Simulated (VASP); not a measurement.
# Ta2N (P-3m1) in VASP: single point with PBE

Aim: the single point of Ta2N with PBE.

All numbers are computed with VASP 6.6.1; they aren't measurements. Logs are shortened: lines on timing, memory, paths and dates and some standing lists are left out, and cuts for length are marked.

### Step 1. The cell of the first run

The structure is trigonal, space group P-3m1 (No. 164). Conventional cell: a = 3.113 Å, b = 3.113 Å, c = 4.870 Å, α = 90.00°, β = 90.00°, γ = 120.00°. Within 3.2 Å of Ta (site symmetry 3m) lie 3 N at 2.18 Å and 12 Ta at 2.99 to 3.11 Å. N (site symmetry -3m) has 6 Ta at 2.18 Å within 2.9 Å.

### Step 2. Single point, PBE

INCAR reads:

```
SYSTEM = Ta2N
PREC = Accurate ; ENCUT = 520
EDIFF = 1E-7 ; ISMEAR = 0
SIGMA = 0.05 ; LREAL = Auto
LASPH = .True. ; NELM = 100
ALGO = Normal ; ISIF = 2
LWAVE = .False. ; LCHARG = .False.
GGA = PE ; NBANDS = 276
```

KPOINTS reads:

```
regular mesh
0
Gamma
  3 3 1
  0 0 0
```

POSCAR reads:

```
Ta2N
1.0
    9.3385850000      0.0000000000      0.0000000000
   -4.6692920000      8.0874510000      0.0000000000
    0.0000000000      0.0000000000      9.7396820000
Ta N
36 18
Direct
    0.2222220000      0.1111110000      0.3726440000
    0.2222220000      0.1111110000      0.8726440000
    0.2222220000      0.4444440000      0.3726440000
    0.2222220000      0.4444440000      0.8726440000
    0.2222220000      0.7777780000      0.3726440000
    0.2222220000      0.7777780000      0.8726440000
    0.5555560000      0.1111110000      0.3726440000
    0.5555560000      0.1111110000      0.8726440000
    0.5555560000      0.4444440000      0.3726440000
    0.5555560000      0.4444440000      0.8726440000
    0.5555560000      0.7777780000      0.3726440000
    0.5555560000      0.7777780000      0.8726440000
    0.8888890000      0.1111110000      0.3726440000
    0.8888890000      0.1111110000      0.8726440000
    0.8888890000      0.4444440000      0.3726440000
    0.8888890000      0.4444440000      0.8726440000
    0.8888890000      0.7777780000      0.3726440000
    0.8888890000      0.7777780000      0.8726440000
    0.1111110000      0.2222220000      0.1273560000
    0.1111110000      0.2222220000      0.6273560000
    0.1111110000      0.5555560000      0.1273560000
    0.1111110000      0.5555560000      0.6273560000
    0.1111110000      0.8888890000      0.1273560000
    0.1111110000      0.8888890000      0.6273560000
    0.4444440000      0.2222220000      0.1273560000
    0.4444440000      0.2222220000      0.6273560000
    0.4444440000      0.5555560000      0.1273560000
    0.4444440000      0.5555560000      0.6273560000
    0.4444440000      0.8888890000      0.1273560000
    0.4444440000      0.8888890000      0.6273560000
    0.7777780000      0.2222220000      0.1273560000
    0.7777780000      0.2222220000      0.6273560000
    0.7777780000      0.5555560000      0.1273560000
    0.7777780000      0.5555560000      0.6273560000
    0.7777780000      0.8888890000      0.1273560000
    0.7777780000      0.8888890000      0.6273560000
    0.0000000000      0.0000000000      0.0000000000
    0.0000000000      0.0000000000      0.5000000000
    0.0000000000      0.3333330000      0.0000000000
    0.0000000000      0.3333330000      0.5000000000
    0.0000000000      0.6666670000      0.0000000000
    0.0000000000      0.6666670000      0.5000000000
    0.3333330000      0.0000000000      0.0000000000
    0.3333330000      0.0000000000      0.5000000000
    0.3333330000      0.3333330000      0.0000000000
    0.3333330000      0.3333330000      0.5000000000
    0.3333330000      0.6666670000      0.0000000000
    0.3333330000      0.6666670000      0.5000000000
    0.6666670000      0.0000000000      0.0000000000
    0.6666670000      0.0000000000      0.5000000000
    0.6666670000      0.3333330000      0.0000000000
    0.6666670000      0.3333330000      0.5000000000
    0.6666670000      0.6666670000      0.0000000000
    0.6666670000      0.6666670000      0.5000000000
```

Potentials or basis: VASP PAW PBE potentials, release 64 (Ta_pv, N).

Run with:

```console
$ cat potpaw_PBE.64/Ta_pv/POTCAR potpaw_PBE.64/N/POTCAR > POTCAR
$ mpirun -np 1 vasp_std > vasp.out
```

OUTCAR:

```text
SYSTEM = Ta2N
   PREC = Accurate
   ENCUT = 520
   EDIFF = 1E-7
   ISMEAR = 0
   LREAL = Auto
   LASPH = .True.
   NELM = 100
   ISIF = 2
   GGA = PE

 ion  position               nearest neighbor table
   1  0.222  0.111  0.373-  46 2.18  44 2.18  38 2.18  23 2.99  19 2.99  25 2.99  24 3.06  20 3.06
                            26 3.06   3 3.11   5 3.11  17 3.11  13 3.11   9 3.11   7 3.11
   2  0.222  0.111  0.873-  45 2.18  43 2.18  37 2.18  24 2.99  20 2.99  26 2.99  23 3.06  19 3.06
                            25 3.06   4 3.11   6 3.11  18 3.11  14 3.11  10 3.11   8 3.11
   3  0.222  0.444  0.373-  46 2.18  40 2.18  48 2.18  19 2.99  27 2.99  21 2.99  20 3.06  28 3.06
                            22 3.06   1 3.11  13 3.11  15 3.11   5 3.11  11 3.11   9 3.11
   4  0.222  0.444  0.873-  45 2.18  39 2.18  47 2.18  20 2.99  28 2.99  22 2.99  19 3.06  27 3.06
                            21 3.06   2 3.11  14 3.11  16 3.11   6 3.11  12 3.11  10 3.11
   5  0.222  0.778  0.373-  44 2.18  48 2.18  42 2.18  21 2.99  23 2.99  29 2.99  22 3.06  24 3.06
                            30 3.06   1 3.11  17 3.11  15 3.11   7 3.11   3 3.11  11 3.11
   6  0.222  0.778  0.873-  43 2.18  47 2.18  41 2.18  22 2.99  24 2.99  30 2.99  21 3.06  23 3.06
                            29 3.06   2 3.11  18 3.11  16 3.11   8 3.11   4 3.11  12 3.11
   7  0.556  0.111  0.373-  52 2.18  50 2.18  44 2.18  29 2.99  31 2.99  25 2.99  30 3.06  32 3.06
                            26 3.06   9 3.11  11 3.11  15 3.11  13 3.11   5 3.11   1 3.11
   8  0.556  0.111  0.873-  51 2.18  49 2.18  43 2.18  30 2.99  32 2.99  26 2.99  29 3.06  31 3.06
                            25 3.06  10 3.11  12 3.11  16 3.11  14 3.11   6 3.11   2 3.11
   9  0.556  0.444  0.373-  52 2.18  54 2.18  46 2.18  25 2.99  33 2.99  27 2.99  26 3.06  34 3.06
[... 80 lines left out ...]
 A1 = (   9.3385850000,   0.0000000000,   0.0000000000)
 A2 = (  -4.6692920000,   8.0874510000,   0.0000000000)
 A3 = (   0.0000000000,   0.0000000000,   9.7396820000)

Analysis of symmetry for initial positions (statically):
=====================================================================
 Subroutine PRICEL returns following result:

  LATTYP: Found a hexagonal cell.
 ALAT       =     3.1128585538
 C/A-ratio  =     1.5644273313

  Lattice vectors:

 A1 = (   3.1128585538,   0.0000000000,   0.0000000000)
 A2 = (  -1.5564291102,   2.6958143042,   0.0000000000)
 A3 = (   0.0000000000,   0.0000000000,   4.8698410000)

  18 primitive cells build up your supercell.

 Routine SETGRP: Setting up the symmetry group for a
 hexagonal supercell.

 Subroutine GETGRP returns: Found 12 space group operations
 (whereof 12 operations were pure point group operations)
 out of a pool of 24 trial point group operations.

The static configuration has the point symmetry D_3d.

Analysis of symmetry for dynamics (positions and initial velocities):
=====================================================================
 Subroutine PRICEL returns following result:

  LATTYP: Found a hexagonal cell.
 ALAT       =     3.1128585538
 C/A-ratio  =     1.5644273313

  Lattice vectors:

 A1 = (   3.1128585538,   0.0000000000,   0.0000000000)
 A2 = (  -1.5564291102,   2.6958143042,   0.0000000000)
 A3 = (   0.0000000000,   0.0000000000,   4.8698410000)

  18 primitive cells build up your supercell.

 Routine SETGRP: Setting up the symmetry group for a
 hexagonal supercell.

 Subroutine GETGRP returns: Found 12 space group operations
 (whereof 12 operations were pure point group operations)
 out of a pool of 24 trial point group operations.

The dynamic configuration has the point symmetry D_3d.

 Subroutine INISYM returns: Found 12 space group operations
 (whereof 12 operations are pure point group operations),
 and found    18 'primitive' translations

----------------------------------------------------------------------------------------

                                     Primitive cell

  volume of cell :      40.8662

  direct lattice vectors                    reciprocal lattice vectors
     3.112858554  0.000000000  0.000000000     0.321248133  0.185472696  0.000000000
    -1.556429110  2.695814304  0.000000000     0.000000000  0.370945431  0.000000000
     0.000000000  0.000000000  4.869841000     0.000000000  0.000000000  0.205345513

  length of vectors
     3.112858554  3.112858226  4.869841000     0.370945392  0.370945431  0.205345513

  position of ions in fractional coordinates (direct lattice)
     0.666666667  0.333333333  0.745288000
     0.333333333  0.666666667  0.254712000
     1.000000000  0.000000000  0.000000000

  ion indices of the primitive-cell ions
   primitive index   ion index
                 1           1
                 2          19
                 3          44

----------------------------------------------------------------------------------------

 KPOINTS: regular mesh

Automatic generation of k-mesh.
 Grid dimensions read from file:
 generate k-points for:    3    3    1

 Generating k-lattice:

  Cartesian coordinates                     Fractional coordinates (reciprocal lattice)
     0.035694201  0.020608057  0.000000000     0.333333333 -0.000000000  0.000000000
     0.000000000  0.041216118  0.000000000     0.000000000  0.333333333  0.000000000
     0.000000000  0.000000000  0.102672757     0.000000000  0.000000000  1.000000000

  Length of vectors
     0.041216113  0.041216118  0.102672757

  Shift w.r.t. Gamma in fractional coordinates (k-lattice)
     0.000000000  0.000000000  0.000000000

 Subroutine IBZKPT returns following result:
 ===========================================

 Found      3 irreducible k-points:

 Following reciprocal coordinates:
            Coordinates               Weight
  0.000000  0.000000  0.000000      1.000000
  0.333333  0.000000  0.000000      6.000000
  0.333333  0.333333  0.000000      2.000000
   k-points           NKPTS =      3   k-points in BZ     NKDIM =      3   number of bands    NBANDS=    276
   number of dos      NEDOS =    301   number of ions     NIONS =     54
   total plane-waves  NPLWV = 352800
   dimension x,y,z NGX =    70 NGY =   70 NGZ =   72
   dimension x,y,z NGXF=   140 NGYF=  140 NGZF=  144
   ions per type =              36  18
   NGX,Y,Z   is equivalent  to a cutoff of  12.46, 12.46, 12.29 a.u.
   NGXF,Y,Z  is equivalent  to a cutoff of  24.92, 24.92, 24.58 a.u.
 SYSTEM =  Ta2N
   PREC   = accura    normal or accurate (medium, high low for compatibility)
   ISTART =      0    job   : 0-new  1-cont  2-samecut
   ICHARG =      2    charge: 1-file 2-atom 10-const
   ISPIN  =      1    spin polarized calculation?
   LNONCOLLINEAR =      F non collinear calculations
   LSORBIT =      F    spin-orbit coupling
   LASPH  =      T    aspherical Exc in radial PAW
   ENCUT  =  520.0 eV  38.22 Ry    6.18 a.u.  17.36 17.36 18.11*2*pi/ulx,y,z
   NELM   =    100;   NELMIN=  2; NELMDL= -5     # of ELM steps
   EDIFF  = 0.1E-06   stopping-criterion for ELM
   LREAL  =      T    real-space projection
   EDIFFG = 0.1E-05   stopping-criterion for IOM
   NSW    =      0    number of steps for IOM
   IBRION =     -1    ionic relax: 0-MD 1-quasi-New 2-CG
   NFREE  =      0    steps in history (QN), initial steepest desc. (CG)
   ISIF   =      2    stress and relaxation
   ISYM   =      2    0-nonsym 1-usesym 2-fastsym
   POTIM  = 0.5000    time-step for ionic-motion
   TEBEG  =    0.0;   TEEND  =   0.0 temperature during run
   PSTRESS=    0.0 pullay stress
   NELECT =     486.0000    total number of electrons
   NUPDOWN=      -1.0000    fix difference up-down
   EMIN   =  10.00;   EMAX   =-10.00  energy-range for DOS
   EFERMI =   0.00;   METHOD = LEGACY
   ISMEAR =     0;   SIGMA  =   0.05  broadening in eV -4-tet -1-fermi 0-gaus
   EFERMI_NEDOS =   21; number of points for ismear=-14 and -15
   IALGO  =     38    algorithm
   IMIX   =      4    mixing-type and parameters
     AMIX     =   0.40;   BMIX     =  1.00
     AMIX_MAG =   1.60;   BMIX_MAG =  1.00
  volume/ion in A,a.u.               =      13.62        91.93
  Fermi-wavevector in a.u.,A,eV,Ry     =   1.425852  2.694469 27.661374  2.033054
  Thomas-Fermi vector in A             =   2.546192
   LORBIT       =      0    0 simple, 1 ext, 2 COOP (PROOUT), +10 PAW based schemes
   GGA     = PE    functional components
   LHFCALC =     F    Hartree Fock is set to
   AEXX    =    0.0000 exact exchange contribution
   IVDW    =     0    specifies the selected vdW correction
   LEPSILON=     F    determine dielectric tensor
   LRPA    =     F    only Hartree local field effects (RPA)
 non-spin polarized calculation
 Gauss-broadening in eV      SIGMA  =   0.05
  energy-cutoff  :      520.00
  volume of cell :      735.59
 maximum number of plane-waves:     19804
 NGX is ok and might be reduce to    70

 number of electron     485.9999991 magnetization

 Free energy of the ion-electron system (eV)
  ---------------------------------------------------
  ext. energy  EPLUGINS =         0.00000000
  ---------------------------------------------------
  free energy    TOTEN  =      -619.49835970 eV

  energy without entropy =     -619.45290853  energy(sigma->0) =     -619.47563412

 E-fermi :   7.4032     XC(G=0): -12.8480

 val. band max:        7.3956257580   @ k =   0.3333   0.0000   0.0000
 cond. band min:       7.4032284178   @ k =   0.3333   0.0000   0.0000
 fundamental gap:      0.0076026598
 Fermi energy:         7.4032204615

 k-point     1 :       0.0000    0.0000    0.0000
  band No.  band energies     occupation
      1     -28.2510      2.00000
      2     -28.0935      2.00000
      3     -28.0935      2.00000
      4     -28.0934      2.00000
      5     -28.0933      2.00000
      6     -28.0933      2.00000
[... 763 lines left out ...]
    254       8.2634      0.00000
    255       8.2634      0.00000
 [bands above 255 left out]

------------------------ aborting loop because EDIFF is reached ----------------------------------------

  FORCE on cell =-STRESS in cart. coord.  units (eV):
  Direction    XX          YY          ZZ          XY          YZ          ZX
  --------------------------------------------------------------------------------------
  -------------------------------------------------------------------------------------
  Total       -8.0007804     -8.0007788      1.6270951     -0.0000005      0.0000000     -0.0000000
  in kB      -17.4263093    -17.4263057      3.5439371     -0.0000011      0.0000000     -0.0000000
  external PRESSURE =     -10.4362260 kB  Pullay stress =       0.0000000 kB

 VOLUME and BASIS-vectors are now :
 -----------------------------------------------------------------------------
  energy-cutoff  :      520.00
  volume of cell :      735.59
      direct lattice vectors                 reciprocal lattice vectors
     9.338585000  0.000000000  0.000000000     0.107082604  0.061824170  0.000000000
    -4.669292000  8.087451000  0.000000000     0.000000000  0.123648353  0.000000000
     0.000000000  0.000000000  9.739682000     0.000000000  0.000000000  0.102672757

 POSITION                                       TOTAL-FORCE (eV/Angst)
 -----------------------------------------------------------------------------------
      1.55643      0.89860      3.62943        -0.000000     -0.000000     -0.151229
      1.55643      0.89860      8.49928         0.000000     -0.000000     -0.151229
      0.00000      3.59442      3.62943         0.000000     -0.000000     -0.151229
      0.00000      3.59442      8.49928        -0.000000     -0.000000     -0.151229
     -1.55643      6.29024      3.62943         0.000000     -0.000000     -0.151229
     -1.55643      6.29024      8.49928         0.000000     -0.000000     -0.151229
[... 46 lines left out ...]
      3.11286      5.39164      0.00000        -0.000000     -0.000000      0.000000
      3.11286      5.39164      4.86984        -0.000000      0.000000      0.000000
 -----------------------------------------------------------------------------------
    total drift:                               -0.000000      0.000000      0.000000

  FREE ENERGIE OF THE ION-ELECTRON SYSTEM (eV)
  ---------------------------------------------------
  free  energy   TOTEN  =      -619.4983596983 eV

  energy  without entropy=     -619.4529085341  energy(sigma->0) =     -619.47563412
```

Wall time 36 min (1 thread of Intel Xeon Platinum 8259CL at 2.50GHz (Skylake/Cascade Lake), shared host); peak memory 0.95 GiB.

What came out:

```yaml
Free_energy: -619.4984 eV
Pressure: -1.0 GPa
Largest_force: 0.151 eV/Å
Band_gap_on_the_k_mesh: zero (bands 243 and 244 overlap by 0.51 eV)
```

Forces in eV/Å, atoms in the order of the input:
```
Ta   0.000  0.000 -0.151
Ta   0.000  0.000 -0.151
Ta   0.000  0.000 -0.151
Ta   0.000  0.000 -0.151
Ta   0.000  0.000 -0.151
Ta   0.000  0.000 -0.151
Ta   0.000  0.000 -0.151
Ta   0.000  0.000 -0.151
Ta   0.000  0.000 -0.151
Ta   0.000  0.000 -0.151
Ta   0.000  0.000 -0.151
Ta   0.000  0.000 -0.151
Ta   0.000  0.000 -0.151
Ta   0.000  0.000 -0.151
Ta   0.000  0.000 -0.151
Ta   0.000  0.000 -0.151
Ta   0.000  0.000 -0.151
Ta   0.000  0.000 -0.151
Ta   0.000  0.000  0.151
Ta   0.000  0.000  0.151
Ta   0.000  0.000  0.151
Ta   0.000  0.000  0.151
Ta   0.000  0.000  0.151
Ta   0.000  0.000  0.151
Ta   0.000  0.000  0.151
Ta   0.000  0.000  0.151
Ta   0.000  0.000  0.151
Ta   0.000  0.000  0.151
Ta   0.000  0.000  0.151
Ta   0.000  0.000  0.151
Ta   0.000  0.000  0.151
Ta   0.000  0.000  0.151
Ta   0.000  0.000  0.151
Ta   0.000  0.000  0.151
Ta   0.000  0.000  0.151
Ta   0.000  0.000  0.151
N    0.000  0.000  0.000
N    0.000  0.000  0.000
N    0.000  0.000  0.000
N    0.000  0.000  0.000
N    0.000  0.000  0.000
N    0.000  0.000  0.000
N    0.000  0.000  0.000
N    0.000  0.000  0.000
N    0.000  0.000  0.000
N    0.000  0.000  0.000
N    0.000  0.000  0.000
N    0.000  0.000  0.000
N    0.000  0.000  0.000
N    0.000  0.000  0.000
N    0.000  0.000  0.000
N    0.000  0.000  0.000
N    0.000  0.000  0.000
N    0.000  0.000  0.000
```

Stress tensor (GPa, compression positive):
```
-1.74  0.00  0.00
 0.00 -1.74  0.00
 0.00  0.00  0.35
```

Levels at points of the mesh, in eV from the Fermi level:
```
           k point  band 242  band 243  band 244  band 245  band 246  band 247
(0.00, 0.00, 0.00)      0.21      0.33      0.33      0.34      0.63      0.63
```

Caveat: the k points lie up to 0.65 Å⁻¹ apart, too coarse for converged energies and pressures of a metal; spin-orbit coupling is left out, which moves the levels of the heavy elements.
